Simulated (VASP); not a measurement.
A run of VASP 6.6.1:

File POSCAR:

```
PtSe2
1.0
    3.6657592928      0.0000000000      0.0000000000
   -1.8328796464      3.1746406718      0.0000000000
    0.0000000000      0.0000000000     30.0620632936
Pt Se
1 2
Direct
    0.0000000000      0.0000000000      0.2993806484
    0.3333333333      0.6666666667      0.3438906379
    0.6666666667      0.3333333333      0.2548706588
```

Contents of INCAR.step1:

```
PREC     = Accurate       # precision mode
ENCUT    = 520            # plane-wave cutoff, eV
EDIFF    = 1E-5           # SCF threshold, eV
ISMEAR   = 0              # smearing method
SIGMA    = 0.01           # smearing width, eV
LREAL    = F              # projectors in reciprocal space
LASPH    = T              # aspherical terms in the spheres
NELM     = 80             # most SCF steps
ALGO     = Normal         # electronic algorithm
ISIF     = 2              # what is computed and relaxed
LWAVE    = T              # write WAVECAR
LDIPOL   = T            
IDIPOL   = 3            
DIPOL    = 0.5 0.5 0.299
NBANDS   = 18             # bands
GGA      = PE             # functional
```

The input INCAR.step2:

```
PREC     = Accurate       # precision mode
ENCUT    = 520            # plane-wave cutoff, eV
EDIFF    = 1E-6           # SCF threshold, eV
ISMEAR   = 0              # smearing method
SIGMA    = 0.01           # smearing width, eV
LREAL    = F              # projectors in reciprocal space
LASPH    = T              # aspherical terms in the spheres
NELM     = 80             # most SCF steps
ALGO     = Normal         # electronic algorithm
ISIF     = 2              # what is computed and relaxed
LWAVE    = F              # write WAVECAR
LCHARG   = T              # write CHGCAR
LDIPOL   = T            
IDIPOL   = 3            
DIPOL    = 0.5 0.5 0.299
GGA      = PE             # functional
LHFCALC  = T              # exact exchange
HFSCREEN = 0.2079         # screening, 1/A
PRECFOCK = Normal       
LELF     = T              # ELF
LVHAR    = T            
LVACPOTAV= T            
NBANDS   = 18             # bands
ISTART   = 1
```

File KPOINTS:

```
Automatic mesh
0
Gamma
  6 6 1
```

Potentials or basis: VASP PAW PBE potentials, release 64 (Pt, Se).

Launch:

```console
$ cat potpaw_PBE.64/Pt/POTCAR potpaw_PBE.64/Se/POTCAR > POTCAR
$ cp INCAR.step1 INCAR
$ mpirun -np 1 vasp_std > vasp.out
$ cp INCAR.step2 INCAR
$ mpirun -np 1 vasp_std > vasp.out
```

Hardware: 1 thread of Intel(R) Xeon(R) 6975P-C (Granite Rapids), with other jobs on the host.

Q: How long does it take, and how much memory?

A: Run time: 20 min on 1 thread of Intel(R) Xeon(R) 6975P-C (Granite Rapids), on a shared host, peak memory 0.64 GiB. Counts: k points 7.
